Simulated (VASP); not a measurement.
# Cu (P6_3/mmc) in VASP: notebook

Runs on Cu. Level: r2SCAN. Tasks: single point.

Everything below comes from runs of VASP 6.6.1. Logs are shortened: lines on timing, memory, paths and dates and some standing lists are left out, and cuts for length are marked.

## 1. The cell of the first run

It takes space group P6_3/mmc (No. 194, hexagonal). The conventional cell has a = 2.564 Å, b = 2.564 Å, c = 8.370 Å, α = 90.00°, β = 90.00°, γ = 120.00°. Within 3.4 Å of Cu (site symmetry -3m) lie 12 Cu at 2.56 Å. Within 3.4 Å of Cu (site symmetry -6m2) lie 12 Cu at 2.56 Å.

This isn't the form of Cu at room conditions, which is fcc.

## 2. Single point, r2SCAN (11.91 Å³/atom)

POSCAR

```
Cu
1.0
    2.5635455664      0.0000000000      0.0000000000
   -1.2817727832      2.2200955843      0.0000000000
    0.0000000000      0.0000000000      8.3704780695
Cu
4
Direct
    1.0000000000      1.0000000000      1.0000000000
    1.0000000000      1.0000000000      0.5000000000
    0.3333333333      0.6666666667      0.2500000000
    0.6666666667      0.3333333333      0.7500000000
```

INCAR.step1

```
ALGO = Normal
EDIFF = 1E-4
ENCUT = 520
GGA = PE
ISMEAR = -1
LASPH = True
LCHARG = False
LREAL = False
LWAVE = True
NBANDS = 30
NELM = 60
PREC = Accurate
SIGMA = 0.1
```

INCAR.step2

```
ALGO = Normal
EDIFF = 1E-6
ENCUT = 520
ISIF = 2
ISMEAR = -1
ISTART = 1
LASPH = True
LCHARG = False
LMIXTAU = True
LREAL = False
LWAVE = False
METAGGA = R2SCAN
NBANDS = 30
NELM = 60
PREC = Accurate
SIGMA = 0.1
```

KPOINTS

```
k-points
0
Gamma
  16 16 5
```

Potentials or basis: VASP PAW PBE potentials, release 64 (Cu).

Command:

```console
$ cat potpaw_PBE.64/Cu/POTCAR > POTCAR
$ cp INCAR.step1 INCAR
$ mpirun -np 1 vasp_std > vasp.out
$ cp INCAR.step2 INCAR
$ mpirun -np 1 vasp_std > vasp.out
```

OUTCAR:

```text
EDIFF = 1E-6
   ENCUT = 520
   ISIF = 2
   ISMEAR = -1
   ISTART = 1
   LASPH = True
   LREAL = False
   METAGGA = R2SCAN
   NELM = 60
   PREC = Accurate

 ion  position               nearest neighbor table
   1  0.000  0.000  0.000-   3 2.56   4 2.56   4 2.56   3 2.56   4 2.56   3 2.56
   2  0.000  0.000  0.500-   3 2.56   4 2.56   4 2.56   3 2.56   4 2.56   3 2.56
   3  0.333  0.667  0.250-   1 2.56   2 2.56   1 2.56   2 2.56   1 2.56   2 2.56
   4  0.667  0.333  0.750-   1 2.56   2 2.56   1 2.56   2 2.56   1 2.56   2 2.56

  LATTYP: Found a hexagonal cell.
 ALAT       =     2.5635455664
 C/A-ratio  =     3.2651957427

  Lattice vectors:

 A1 = (   2.5635455664,   0.0000000000,   0.0000000000)
 A2 = (  -1.2817727832,   2.2200955843,   0.0000000000)
 A3 = (   0.0000000000,   0.0000000000,   8.3704780695)

Analysis of symmetry for initial positions (statically):
=====================================================================
 Subroutine PRICEL returns:
 Original cell was already a primitive cell.

 Routine SETGRP: Setting up the symmetry group for a
 hexagonal supercell.

 Subroutine GETGRP returns: Found 24 space group operations
 (whereof 12 operations were pure point group operations)
 out of a pool of 24 trial point group operations.

The static configuration has the point symmetry D_3d.
 The point group associated with its full space group is D_6h.

Analysis of symmetry for dynamics (positions and initial velocities):
=====================================================================
 Subroutine PRICEL returns:
 Original cell was already a primitive cell.

 Routine SETGRP: Setting up the symmetry group for a
 hexagonal supercell.

 Subroutine GETGRP returns: Found 24 space group operations
 (whereof 12 operations were pure point group operations)
 out of a pool of 24 trial point group operations.

The dynamic configuration has the point symmetry D_3d.
 The point group associated with its full space group is D_6h.

 Subroutine INISYM returns: Found 24 space group operations
 (whereof 12 operations are pure point group operations),
 and found     1 'primitive' translations

----------------------------------------------------------------------------------------

                                     Primitive cell

  volume of cell :      47.6390

  direct lattice vectors                    reciprocal lattice vectors
     2.563545566  0.000000000  0.000000000     0.390084738  0.225215528  0.000000000
    -1.281772783  2.220095584  0.000000000     0.000000000  0.450431057  0.000000000
     0.000000000  0.000000000  8.370478070     0.000000000  0.000000000  0.119467489

  length of vectors
     2.563545566  2.563545566  8.370478070     0.450431057  0.450431057  0.119467489

  position of ions in fractional coordinates (direct lattice)
     0.000000000  0.000000000  0.000000000
     0.000000000  0.000000000  0.500000000
     0.333333333  0.666666667  0.250000000
     0.666666667  0.333333333  0.750000000

  ion indices of the primitive-cell ions
   primitive index   ion index
                 1           1
                 2           2
                 3           3
                 4           4

----------------------------------------------------------------------------------------

 KPOINTS: k-points

Automatic generation of k-mesh.
 Grid dimensions read from file:
 generate k-points for:   16   16    5

 Generating k-lattice:

  Cartesian coordinates                     Fractional coordinates (reciprocal lattice)
     0.024380296  0.014075971  0.000000000     0.062500000  0.000000000  0.000000000
     0.000000000  0.028151941  0.000000000     0.000000000  0.062500000  0.000000000
     0.000000000  0.000000000  0.023893498     0.000000000  0.000000000  0.200000000

  Length of vectors
     0.028151941  0.028151941  0.023893498

  Shift w.r.t. Gamma in fractional coordinates (k-lattice)
     0.000000000  0.000000000  0.000000000

 Subroutine IBZKPT returns following result:
 ===========================================

 Found     90 irreducible k-points:

 Following reciprocal coordinates:
            Coordinates               Weight
  0.000000  0.000000  0.000000      1.000000
  0.062500  0.000000  0.000000      6.000000
  0.125000  0.000000  0.000000      6.000000
  0.187500  0.000000  0.000000      6.000000
  0.250000  0.000000  0.000000      6.000000
  0.312500  0.000000  0.000000      6.000000
[... 16 lines left out ...]
  0.187500  0.187500  0.000000      6.000000
  0.250000  0.187500  0.000000     12.000000
 [... further k-points ...]
   k-points           NKPTS =     90   k-points in BZ     NKDIM =     90   number of bands    NBANDS=     30
   number of dos      NEDOS =    301   number of ions     NIONS =      4
   total plane-waves  NPLWV =  25600
   dimension x,y,z NGX =    20 NGY =   20 NGZ =   64
   dimension x,y,z NGXF=    40 NGYF=   40 NGZF=  128
   ions per type =               4
   NGX,Y,Z   is equivalent  to a cutoff of  12.97, 12.97, 12.71 a.u.
   NGXF,Y,Z  is equivalent  to a cutoff of  25.94, 25.94, 25.42 a.u.
 SYSTEM =  unknown system
   PREC   = accura    normal or accurate (medium, high low for compatibility)
   ISTART =      1    job   : 0-new  1-cont  2-samecut
   ICHARG =      0    charge: 1-file 2-atom 10-const
   ISPIN  =      1    spin polarized calculation?
   LNONCOLLINEAR =      F non collinear calculations
   LSORBIT =      F    spin-orbit coupling
   LASPH  =      T    aspherical Exc in radial PAW
   ENCUT  =  520.0 eV  38.22 Ry    6.18 a.u.   4.77  4.77 15.56*2*pi/ulx,y,z
   NELM   =     60;   NELMIN=  2; NELMDL=  0     # of ELM steps
   EDIFF  = 0.1E-05   stopping-criterion for ELM
   LREAL  =      F    real-space projection
   EDIFFG = 0.1E-04   stopping-criterion for IOM
   NSW    =      0    number of steps for IOM
   IBRION =     -1    ionic relax: 0-MD 1-quasi-New 2-CG
   NFREE  =      0    steps in history (QN), initial steepest desc. (CG)
   ISIF   =      2    stress and relaxation
   ISYM   =      2    0-nonsym 1-usesym 2-fastsym
   POTIM  = 0.5000    time-step for ionic-motion
   TEBEG  =    0.0;   TEEND  =   0.0 temperature during run
   PSTRESS=    0.0 pullay stress
   NELECT =      44.0000    total number of electrons
   NUPDOWN=      -1.0000    fix difference up-down
   EMIN   =  10.00;   EMAX   =-10.00  energy-range for DOS
   EFERMI =   0.00;   METHOD = LEGACY
   ISMEAR =    -1;   SIGMA  =   0.10  broadening in eV -4-tet -1-fermi 0-gaus
   EFERMI_NEDOS =   21; number of points for ismear=-14 and -15
   IALGO  =     38    algorithm
   IMIX   =      4    mixing-type and parameters
     AMIX     =   0.40;   BMIX     =  1.00
     AMIX_MAG =   1.60;   BMIX_MAG =  1.00
  volume/ion in A,a.u.               =      11.91        80.37
  Fermi-wavevector in a.u.,A,eV,Ry     =   1.594305  3.012800 34.583402  2.541808
  Thomas-Fermi vector in A             =   2.692400
   LORBIT       =      0    0 simple, 1 ext, 2 COOP (PROOUT), +10 PAW based schemes
   METAGGA = R2SCAN    functional components
   LHFCALC =     F    Hartree Fock is set to
   AEXX    =    0.0000 exact exchange contribution
   IVDW    =     0    specifies the selected vdW correction
   LEPSILON=     F    determine dielectric tensor
   LRPA    =     F    only Hartree local field effects (RPA)
 non-spin polarized calculation
  energy-cutoff  :      520.00
  volume of cell :       47.64
 maximum number of plane-waves:      1312
 NGX is ok and might be reduce to    20

 number of electron      44.0000022 magnetization

 Free energy of the ion-electron system (eV)
  ---------------------------------------------------
  ext. energy  EPLUGINS =         0.00000000
  ---------------------------------------------------
  free energy    TOTEN  =       -43.27901005 eV

  energy without entropy =      -43.23640241  energy(sigma->0) =      -43.25770623

 E-fermi :   7.2527     XC(G=0): -13.6879

 val. band max:        7.2523617607   @ k =   0.3125   0.1875   0.4000
 cond. band min:       7.2673301596   @ k =   0.2500   0.2500   0.4000
 fundamental gap:      0.0149683989
 Fermi energy:         7.2527010462

 k-point     1 :       0.0000    0.0000    0.0000
  band No.  band energies     occupation
      1      -2.3065      2.00000
      2      -0.1149      2.00000
      3      -0.1091      2.00000
      4       2.1093      2.00000
      5       3.9318      2.00000
      6       3.9358      2.00000
[... 22 lines left out ...]
     29      30.0354      0.00000
     30      30.0520      0.00000

 k-point     2 :       0.0625    0.0000    0.0000
  band No.  band energies     occupation
      1      -2.1758      2.00000
      2       0.0018      2.00000
      3       0.0075      2.00000
      4       2.1848      2.00000
      5       3.8671      2.00000
      6       3.9039      2.00000
[... 22 lines left out ...]
     29      28.5893      0.00000
     30      28.6771      0.00000

 k-point     3 :       0.1250    0.0000    0.0000
  band No.  band energies     occupation
      1      -1.7885      2.00000
      2       0.3410      2.00000
      3       0.3465      2.00000
      4       2.3938      2.00000
      5       3.7306      2.00000
      6       3.8241      2.00000
[... 22 lines left out ...]
     29      26.0592      0.00000
     30      26.0786      0.00000

 k-point     4 :       0.1875    0.0000    0.0000
  band No.  band energies     occupation
      1      -1.1605      2.00000
      2       0.8617      2.00000
      3       0.8668      2.00000
      4       2.6749      2.00000
      5       3.5917      2.00000
      6       3.7041      2.00000
[... 22 lines left out ...]
     29      23.1002      0.00000
     30      23.2046      0.00000

 k-point     5 :       0.2500    0.0000    0.0000
  band No.  band energies     occupation
      1      -0.3275      2.00000
      2       1.4640      2.00000
      3       1.4689      2.00000
      4       2.8970      2.00000
      5       3.4817      2.00000
      6       3.5033      2.00000
[... 22 lines left out ...]
     29      21.8687      0.00000
     30      22.0336      0.00000
[... 526 lines left out ...]
     29      17.8851      0.00000
     30      19.2859      0.00000

 k-point    22 :       0.4375    0.1250    0.0000
  band No.  band energies     occupation
      1       2.3574      2.00000
      2       2.4396      2.00000
      3       2.7596      2.00000
      4       2.9677      2.00000
      5       3.2107      2.00000
      6       3.2382      2.00000
[... 22 lines left out ...]
     29      17.5103      0.00000
     30      17.9119      0.00000

 k-point    23 :       0.1875    0.1875    0.0000
  band No.  band energies     occupation
      1       0.8719      2.00000
      2       2.1954      2.00000
      3       2.2015      2.00000
      4       3.2108      2.00000
      5       3.2240      2.00000
      6       3.3666      2.00000
[... 22 lines left out ...]
     29      19.4008      0.00000
     30      19.7168      0.00000

 k-point    24 :       0.2500    0.1875    0.0000
  band No.  band energies     occupation
      1       1.7560      2.00000
      2       2.5214      2.00000
      3       2.5348      2.00000
      4       3.1282      2.00000
      5       3.1546      2.00000
      6       3.3749      2.00000
[... 22 lines left out ...]
     29      17.1460      0.00000
     30      18.8467      0.00000

 [... further k-points ...]
[... 5 lines left out ...]
  --------------------------------------------------------------------------------------
  -------------------------------------------------------------------------------------
  Total       -1.5392565     -1.5392565     -1.4877911      0.0000000      0.0000000      0.0000000
  in kB      -51.7676680    -51.7676680    -50.0368050      0.0000000      0.0000000      0.0000000
  external PRESSURE =     -51.1907137 kB  Pullay stress =       0.0000000 kB

 VOLUME and BASIS-vectors are now :
 -----------------------------------------------------------------------------
  energy-cutoff  :      520.00
  volume of cell :       47.64
      direct lattice vectors                 reciprocal lattice vectors
     2.563545566  0.000000000  0.000000000     0.390084738  0.225215528  0.000000000
    -1.281772783  2.220095584  0.000000000     0.000000000  0.450431057  0.000000000
     0.000000000  0.000000000  8.370478070     0.000000000  0.000000000  0.119467489

 POSITION                                       TOTAL-FORCE (eV/Angst)
 -----------------------------------------------------------------------------------
      0.00000      0.00000      0.00000         0.000000      0.000000     -0.000000
      0.00000      0.00000      4.18524         0.000000      0.000000     -0.000000
     -0.00000      1.48006      2.09262         0.000000      0.000000     -0.000000
      1.28177      0.74003      6.27786        -0.000000     -0.000000      0.000000
 -----------------------------------------------------------------------------------
    total drift:                                0.000000     -0.000000      0.000000

  FREE ENERGIE OF THE ION-ELECTRON SYSTEM (eV)
  ---------------------------------------------------
  free  energy   TOTEN  =       -43.2790100527 eV

  energy  without entropy=      -43.2364024056  energy(sigma->0) =      -43.25770623
```

Wall time 3 min (1 thread of Intel Xeon 6975P-C (Granite Rapids), shared host); peak memory 0.23 GiB.

Results:

```yaml
Free_energy: -43.2790 eV
Pressure: -5.1 GPa
Band_gap_on_the_k_mesh: zero (bands 22 and 23 overlap by 5.43 eV)
```

Caveat: the cell stands under tension; the PAW data sets were made with another functional, which shifts forces and pressure a little.

## 3. Single point, r2SCAN (12.37 Å³/atom)

This run uses another cell than the first one, of 12.37 Å³/atom.

POSCAR

```
Cu
1.0
    2.5959989555      0.0000000000      0.0000000000
   -1.2979994778      2.2482010437      0.0000000000
    0.0000000000      0.0000000000      8.4764447374
Cu
4
Direct
    1.0000000000      1.0000000000      1.0000000000
    1.0000000000      1.0000000000      0.5000000000
    0.3333333333      0.6666666667      0.2500000000
    0.6666666667      0.3333333333      0.7500000000
```

INCAR.step1

```
PREC = Accurate
ENCUT = 520
ISMEAR = -1
SIGMA = 0.1
LREAL = F
LASPH = T
NELM = 80
NBANDS = 30
GGA = PE
ALGO = Normal
EDIFF = 1E-4
LWAVE = T
LCHARG = F
```

INCAR.step2

```
PREC = Accurate
ENCUT = 520
EDIFF = 1E-6
ISMEAR = -1
SIGMA = 0.1
LREAL = F
LASPH = T
NELM = 80
ALGO = Normal
ISIF = 2
LWAVE = F
LCHARG = F
METAGGA = R2SCAN
LMIXTAU = T
NBANDS = 30
ISTART = 1
```

KPOINTS

```
regular mesh
0
Gamma
  16 16 5
```

Potentials or basis: VASP PAW PBE potentials, release 64 (Cu).

Command:

```console
$ cat potpaw_PBE.64/Cu/POTCAR > POTCAR
$ cp INCAR.step1 INCAR
$ mpirun -np 1 vasp_std > vasp.out
$ cp INCAR.step2 INCAR
$ mpirun -np 1 vasp_std > vasp.out
```

It took 3.2 min on 1 thread of Intel Xeon 6975P-C (Granite Rapids), shared host; peak memory 0.23 GiB.

The run converged. Its results:

```
Free energy            : -43.1950 eV
Pressure               : -9.7 GPa
Band gap on the k mesh : zero (bands 22 and 23 overlap by 5.31 eV)
```

Levels at points of the mesh, in eV from the Fermi level:
| k point | band 18 | band 19 | band 20 | band 21 | band 22 | band 23 | band 24 | band 25 | band 26 | band 27 |
| --- | --- | --- | --- | --- | --- | --- | --- | --- | --- | --- |
| (0.00, 0.00, 0.00) | -2.10 | -2.10 | -1.96 | -1.96 | -1.68 | -1.68 | -0.86 | 3.78 | 12.64 | 12.64 |
| (0.50, 0.00, 0.00) | -1.55 | -1.55 | -1.53 | -0.49 | 0.56 | 0.99 | 1.60 | 4.62 | 4.64 | 8.65 |

Caveat: the cell stands under tension; the PAW data sets were made with another functional, which shifts forces and pressure a little.

[end of part 1 of 2]
